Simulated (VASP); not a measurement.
WSe:

```
W Se
1.0
     0.00000    3.10218    3.10218
     3.10218    0.00000    3.10218
     3.10218    3.10218    0.00000
W Se
1 1
Cartesian
  0.0000 0.0000 0.0000
  1.5511 1.5511 1.5511
```

| Quantity | Value |
| --- | --- |
| Program | VASP 6.6.1 |
| Task | relaxation of cell and atoms |
| Functional | r2SCAN |
| Potentials or basis | VASP PAW PBE potentials, release 64 (W_sv, Se) |
| Cutoff | 600 eV |
| k mesh | 12 × 12 × 12 |
| Occupations | gaussian, width 0.1 eV |
| Spin | no spin polarisation |
| Hubbard terms | W d U = 6.2 eV |

At the start: pressure -16.6 GPa; volume 29.85 Å³/atom.

Question: How do energy, volume and symmetry change on relaxing?

Answer: Over 7 steps the energy falls by 1022.0 meV/atom and the volume is 27.47 Å³/atom (-8.0 %); space group F-43m (No. 216, to 0.1 Å) before and after.

Step by step:
```
step  energy change (eV)  largest force (eV/Å)  pressure (GPa)  volume (Å³)
   1              0.0000                0.0000          -16.65        59.71
   2             -0.3319                0.0000           45.90        36.72
   3             -1.6232                0.0000           13.98        44.66
   4             -1.9541                0.0000            6.20        50.12
   5             -2.0436                0.0000            0.43        54.53
   6             -2.0441                0.0000            0.07        54.85
   7             -2.0441                0.0000           -0.03        54.94
```

Final structure:
```
W Se
1.0
     0.00000    3.01730    3.01730
     3.01730    0.00000    3.01730
     3.01730    3.01730    0.00000
W Se
1 1
Cartesian
  0.0000 0.0000 0.0000
  1.5087 1.5087 1.5087
```

Caveat: the PAW data sets were made with another functional, which shifts forces and pressure a little.

Time and hardware: the r2SCAN+U cell relaxation behind this (2 atoms in its input) needed 50 min of wall time on one MPI rank of AMD EPYC 7R13. Launch command: `mpirun -np 1 vasp_std > vasp.out`. The host was shared with other jobs.
